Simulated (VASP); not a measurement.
# Te (Pm-3m) in VASP: a series of runs

Te is run at these levels: PBE; tasks: electric field gradients.

Program: VASP 6.6.1. These are calculated values, not measurements. Logs are shortened: lines on timing, memory, paths and dates and some standing lists are left out, and cuts for length are marked.

## 1. The cell of the first run

It takes space group Pm-3m (No. 221, cubic). Conventional cell: a = 3.221 Å, b = 3.221 Å, c = 3.221 Å, α = 90.00°, β = 90.00°, γ = 90.00°. Within 4.2 Å of Te (site symmetry m-3m) lie 6 Te at 3.22 Å.

This isn't the form of Te at room conditions, which is trigonal, of chains.

## 2. Electric field gradients, PBE (33.42 Å³/atom)

File INCAR:

```
PREC = Accurate
ENCUT = 400
EDIFF = 1E-8
ISMEAR = -1
SIGMA = 0.03
LREAL = F
LASPH = T
NELM = 120
ALGO = Normal
ISIF = 2
LWAVE = F
LCHARG = F
GGA = PE
LEFG = T
NBANDS = 9
GGA_COMPAT = F
```

File KPOINTS:

```
regular mesh
0
Gamma
  11 11 11
```

File POSCAR:

```
Te
1.0
    3.2212381377      0.0000000000      0.0000000000
    0.0000000000      3.2212381377      0.0000000000
    0.0000000000      0.0000000000      3.2212381377
Te
1
Direct
    0.0000000000      0.0000000000      0.0000000000
```

Potentials or basis: VASP PAW PBE potentials, release 64 (Te).

On the command line:

```bash
> cat potpaw_PBE.64/Te/POTCAR > POTCAR
> mpirun -np 1 vasp_std > vasp.out
```

OUTCAR:

```text
PREC = Accurate
   ENCUT = 400
   EDIFF = 1E-8
   ISMEAR = -1
   LREAL = F
   LASPH = T
   NELM = 120
   ISIF = 2
   GGA = PE

 ion  position               nearest neighbor table
   1  0.000  0.000  0.000-

  LATTYP: Found a simple cubic cell.
 ALAT       =     3.2212381377

  Lattice vectors:

 A1 = (   3.2212381377,   0.0000000000,   0.0000000000)
 A2 = (   0.0000000000,   3.2212381377,   0.0000000000)
 A3 = (   0.0000000000,   0.0000000000,   3.2212381377)

Analysis of symmetry for initial positions (statically):
=====================================================================
 Subroutine PRICEL returns:
 Original cell was already a primitive cell.

 Routine SETGRP: Setting up the symmetry group for a
 simple cubic supercell.

 Subroutine GETGRP returns: Found 48 space group operations
 (whereof 48 operations were pure point group operations)
 out of a pool of 48 trial point group operations.

The static configuration has the point symmetry O_h .

Analysis of symmetry for dynamics (positions and initial velocities):
=====================================================================
 Subroutine PRICEL returns:
 Original cell was already a primitive cell.

 Routine SETGRP: Setting up the symmetry group for a
 simple cubic supercell.

 Subroutine GETGRP returns: Found 48 space group operations
 (whereof 48 operations were pure point group operations)
 out of a pool of 48 trial point group operations.

The dynamic configuration has the point symmetry O_h .

 Subroutine INISYM returns: Found 48 space group operations
 (whereof 48 operations are pure point group operations),
 and found     1 'primitive' translations

----------------------------------------------------------------------------------------

                                     Primitive cell

  volume of cell :      33.4248

  direct lattice vectors                    reciprocal lattice vectors
     3.221238138  0.000000000  0.000000000     0.310439638  0.000000000  0.000000000
     0.000000000  3.221238138  0.000000000     0.000000000  0.310439638  0.000000000
     0.000000000  0.000000000  3.221238138     0.000000000  0.000000000  0.310439638

  length of vectors
     3.221238138  3.221238138  3.221238138     0.310439638  0.310439638  0.310439638

  position of ions in fractional coordinates (direct lattice)
     0.000000000  0.000000000  0.000000000

  ion indices of the primitive-cell ions
   primitive index   ion index
                 1           1

----------------------------------------------------------------------------------------

 KPOINTS: regular mesh

Automatic generation of k-mesh.
 Grid dimensions read from file:
 generate k-points for:   11   11   11

 Generating k-lattice:

  Cartesian coordinates                     Fractional coordinates (reciprocal lattice)
     0.028221785  0.000000000  0.000000000     0.090909091  0.000000000  0.000000000
     0.000000000  0.028221785  0.000000000     0.000000000  0.090909091  0.000000000
     0.000000000  0.000000000  0.028221785     0.000000000  0.000000000  0.090909091

  Length of vectors
     0.028221785  0.028221785  0.028221785

  Shift w.r.t. Gamma in fractional coordinates (k-lattice)
     0.000000000  0.000000000  0.000000000

 Subroutine IBZKPT returns following result:
 ===========================================

 Found     56 irreducible k-points:

 Following reciprocal coordinates:
            Coordinates               Weight
  0.000000  0.000000  0.000000      1.000000
  0.090909  0.000000  0.000000      6.000000
  0.181818  0.000000  0.000000      6.000000
  0.272727  0.000000  0.000000      6.000000
  0.363636  0.000000  0.000000      6.000000
  0.454545  0.000000  0.000000      6.000000
[... 16 lines left out ...]
  0.181818  0.090909  0.090909     24.000000
  0.272727  0.090909  0.090909     24.000000
 [... further k-points ...]
   k-points           NKPTS =     56   k-points in BZ     NKDIM =     56   number of bands    NBANDS=      9
   number of dos      NEDOS =    301   number of ions     NIONS =      1
   total plane-waves  NPLWV =  13824
   dimension x,y,z NGX =    24 NGY =   24 NGZ =   24
   dimension x,y,z NGXF=    48 NGYF=   48 NGZF=   48
   ions per type =               1
   NGX,Y,Z   is equivalent  to a cutoff of  12.39, 12.39, 12.39 a.u.
   NGXF,Y,Z  is equivalent  to a cutoff of  24.77, 24.77, 24.77 a.u.
 SYSTEM =  unknown system
   PREC   = accura    normal or accurate (medium, high low for compatibility)
   ISTART =      0    job   : 0-new  1-cont  2-samecut
   ICHARG =      2    charge: 1-file 2-atom 10-const
   ISPIN  =      1    spin polarized calculation?
   LNONCOLLINEAR =      F non collinear calculations
   LSORBIT =      F    spin-orbit coupling
   LASPH  =      T    aspherical Exc in radial PAW
   ENCUT  =  400.0 eV  29.40 Ry    5.42 a.u.   5.25  5.25  5.25*2*pi/ulx,y,z
   NELM   =    120;   NELMIN=  2; NELMDL= -5     # of ELM steps
   EDIFF  = 0.1E-07   stopping-criterion for ELM
   LREAL  =      F    real-space projection
   EDIFFG = 0.1E-06   stopping-criterion for IOM
   NSW    =      0    number of steps for IOM
   IBRION =     -1    ionic relax: 0-MD 1-quasi-New 2-CG
   NFREE  =      0    steps in history (QN), initial steepest desc. (CG)
   ISIF   =      2    stress and relaxation
   ISYM   =      2    0-nonsym 1-usesym 2-fastsym
   POTIM  = 0.5000    time-step for ionic-motion
   TEBEG  =    0.0;   TEEND  =   0.0 temperature during run
   PSTRESS=    0.0 pullay stress
   NELECT =       6.0000    total number of electrons
   NUPDOWN=      -1.0000    fix difference up-down
   EMIN   =  10.00;   EMAX   =-10.00  energy-range for DOS
   EFERMI =   0.00;   METHOD = LEGACY
   ISMEAR =    -1;   SIGMA  =   0.03  broadening in eV -4-tet -1-fermi 0-gaus
   EFERMI_NEDOS =   21; number of points for ismear=-14 and -15
   IALGO  =     38    algorithm
   IMIX   =      4    mixing-type and parameters
     AMIX     =   0.40;   BMIX     =  1.00
     AMIX_MAG =   1.60;   BMIX_MAG =  1.00
  volume/ion in A,a.u.               =      33.42       225.56
  Fermi-wavevector in a.u.,A,eV,Ry     =   0.923498  1.745157 11.603698  0.852848
  Thomas-Fermi vector in A             =   2.049141
   LORBIT       =      0    0 simple, 1 ext, 2 COOP (PROOUT), +10 PAW based schemes
   GGA     = PE    functional components
   LHFCALC =     F    Hartree Fock is set to
   AEXX    =    0.0000 exact exchange contribution
   IVDW    =     0    specifies the selected vdW correction
   LEPSILON=     F    determine dielectric tensor
   LRPA    =     F    only Hartree local field effects (RPA)
 non-spin polarized calculation
  energy-cutoff  :      400.00
  volume of cell :       33.42
 maximum number of plane-waves:       624
 NGX is ok and might be reduce to    24
   NGX = 11   NGY = 11   NGZ = 11

 number of electron       6.0000001 magnetization

 Free energy of the ion-electron system (eV)
  ---------------------------------------------------
  ext. energy  EPLUGINS =         0.00000000
  ---------------------------------------------------
  free energy    TOTEN  =        -3.10112992 eV

  energy without entropy =       -3.09938678  energy(sigma->0) =       -3.10025835

 E-fermi :   6.1142     XC(G=0):  -9.1855

 val. band max:        6.0865658693   @ k =   0.3636   0.1818   0.1818
 cond. band min:       6.1406351627   @ k =   0.4545   0.1818   0.1818
 fundamental gap:      0.0540692934
 Fermi energy:         6.1141607272

 k-point     1 :       0.0000    0.0000    0.0000
  band No.  band energies     occupation
      1      -7.2843      2.00000
      2       7.3138      0.00000
      3       7.3138      0.00000
      4       7.3138      0.00000
      5      12.2234      0.00000
      6      12.2234      0.00000
      7      12.5613      0.00000
      8      23.4181      0.00000
      9      23.4181      0.00000

 k-point     2 :       0.0909    0.0000    0.0000
  band No.  band energies     occupation
      1      -7.1904      2.00000
      2       6.3014      0.00388
      3       7.3976      0.00000
      4       7.3976      0.00000
      5      12.3121      0.00000
      6      12.5305      0.00000
      7      13.5652      0.00000
      8      21.8764      0.00000
      9      21.8764      0.00000

 k-point     3 :       0.1818    0.0000    0.0000
  band No.  band energies     occupation
      1      -6.9184      2.00000
      2       4.4793      2.00000
      3       7.6352      0.00000
      4       7.6352      0.00000
      5      12.5728      0.00000
      6      12.8577      0.00000
      7      15.9154      0.00000
      8      20.1220      0.00000
      9      20.1220      0.00000

 k-point     4 :       0.2727    0.0000    0.0000
  band No.  band energies     occupation
      1      -6.5040      2.00000
      2       2.7211      2.00000
      3       7.9798      0.00000
      4       7.9798      0.00000
      5      12.9842      0.00000
      6      13.3824      0.00000
      7      18.0397      0.00000
      8      18.6088      0.00000
      9      18.6088      0.00000

 k-point     5 :       0.3636    0.0000    0.0000
  band No.  band energies     occupation
      1      -6.0344      2.00000
      2       1.3092      2.00000
      3       8.3411      0.00000
      4       8.3411      0.00000
      5      13.4840      0.00000
      6      14.1170      0.00000
      7      17.4577      0.00000
      8      17.4577      0.00000
      9      17.5376      0.00000

 k-point     6 :       0.4545    0.0000    0.0000
  band No.  band energies     occupation
      1      -5.6891      2.00000
      2       0.4825      2.00000
      3       8.5834      0.00000
      4       8.5834      0.00000
      5      13.8947      0.00000
      6      15.0476      0.00000
      7      16.2792      0.00000
      8      16.8176      0.00000
      9      16.8176      0.00000
[... 169 lines left out ...]
 k-point    21 :       0.4545    0.4545    0.0000
  band No.  band energies     occupation
      1      -4.0657      2.00000
      2       1.9473      2.00000
      3       1.9618      2.00000
      4       8.6457      0.00000
      5       9.8020      0.00000
      6      16.5855      0.00000
      7      18.4464      0.00000
      8      18.5133      0.00000
      9      18.6698      0.00000

 k-point    22 :       0.0909    0.0909    0.0909
  band No.  band energies     occupation
      1      -7.0026      2.00000
      2       6.4563      0.00002
      3       6.4563      0.00002
      4       6.5157      0.00000
      5      13.6238      0.00000
      6      13.6238      0.00000
      7      13.8896      0.00000
      8      20.4599      0.00000
      9      20.4602      0.00000

 k-point    23 :       0.1818    0.0909    0.0909
  band No.  band energies     occupation
      1      -6.7305      2.00000
      2       4.6586      2.00000
      3       6.6992      0.00000
      4       6.7519      0.00000
      5      13.8702      0.00000
      6      14.0332      0.00000
      7      15.9474      0.00000
      8      18.6316      0.00000
      9      18.9611      0.00000

 k-point    24 :       0.2727    0.0909    0.0909
  band No.  band energies     occupation
      1      -6.3158      2.00000
      2       2.9025      2.00000
      3       7.0550      0.00000
      4       7.1306      0.00000
      5      14.2482      0.00000
      6      14.3227      0.00000
      7      16.7723      0.00000
      8      17.0606      0.00000
      9      19.3900      0.00000

 [... further k-points ...]
[... 5 lines left out ...]
  --------------------------------------------------------------------------------------
  -------------------------------------------------------------------------------------
  Total       -0.2058054     -0.2058054     -0.2058054      0.0000000      0.0000000      0.0000000
  in kB       -9.8650379     -9.8650379     -9.8650379      0.0000000      0.0000000      0.0000000
  external PRESSURE =      -9.8650379 kB  Pullay stress =       0.0000000 kB

 VOLUME and BASIS-vectors are now :
 -----------------------------------------------------------------------------
  energy-cutoff  :      400.00
  volume of cell :       33.42
      direct lattice vectors                 reciprocal lattice vectors
     3.221238138  0.000000000  0.000000000     0.310439638  0.000000000  0.000000000
     0.000000000  3.221238138  0.000000000     0.000000000  0.310439638  0.000000000
     0.000000000  0.000000000  3.221238138     0.000000000  0.000000000  0.310439638

 POSITION                                       TOTAL-FORCE (eV/Angst)
 -----------------------------------------------------------------------------------
      0.00000      0.00000      0.00000         0.000000      0.000000      0.000000
 -----------------------------------------------------------------------------------
    total drift:                                0.000000      0.000000      0.000000

  FREE ENERGIE OF THE ION-ELECTRON SYSTEM (eV)
  ---------------------------------------------------
  free  energy   TOTEN  =        -3.1011299213 eV

  energy  without entropy=       -3.0993867846  energy(sigma->0) =       -3.10025835

 Electric field gradients (V/A^2)
---------------------------------------------------------------------
 ion       V_xx      V_yy      V_zz      V_xy      V_xz      V_yz
---------------------------------------------------------------------
   1      -0.000     0.000    -0.000    -0.000     0.000    -0.000
---------------------------------------------------------------------

 Electric field gradients after diagonalization (V/A^2)
 (convention: |V_zz| > |V_xx| > |V_yy|)
----------------------------------------------------------------------
 ion       V_xx      V_yy      V_zz     asymmetry (V_yy - V_xx)/ V_zz
----------------------------------------------------------------------
   1      -0.000    -0.000     0.000       0.045
----------------------------------------------------------------------

           NMR quadrupolar parameters

 Cq : quadrupolar parameter    Cq=e*Q*V_zz/h
 eta: asymmetry parameters     (V_yy - V_xx)/ V_zz
 Q  : nuclear electric quadrupole moment in mb (millibarn)
----------------------------------------------------------------------
 ion       Cq(MHz)       eta       Q (mb)
----------------------------------------------------------------------
   1       0.000       0.045       1.000
----------------------------------------------------------------------
```

Wall time 16 s (1 thread of Intel Xeon 8259CL, shared host); peak memory 0.11 GiB.

Results:

| Quantity | Value |
| --- | --- |
| Free energy | -3.1011 eV |
| Pressure | -1.0 GPa |
| Band gap on the k mesh | zero (bands 3 and 4 overlap by 5.24 eV) |
| Largest electric field gradient by atom | under 0.05 V/Å² on every atom |

Levels at points of the mesh, in eV from the Fermi level:
```tsv
k point	band 1	band 2	band 3	band 4	band 5	band 6	band 7	band 8
(0.00, 0.00, 0.00)	-13.40	1.20	1.20	1.20	6.11	6.11	6.45	17.30
```

Caveat: spin-orbit coupling is left out, which moves the levels of the heavy elements.

(Continued in part 2 of 2.)

The gap in the log of VASP goes by the Fermi energy; the results here count the filled bands.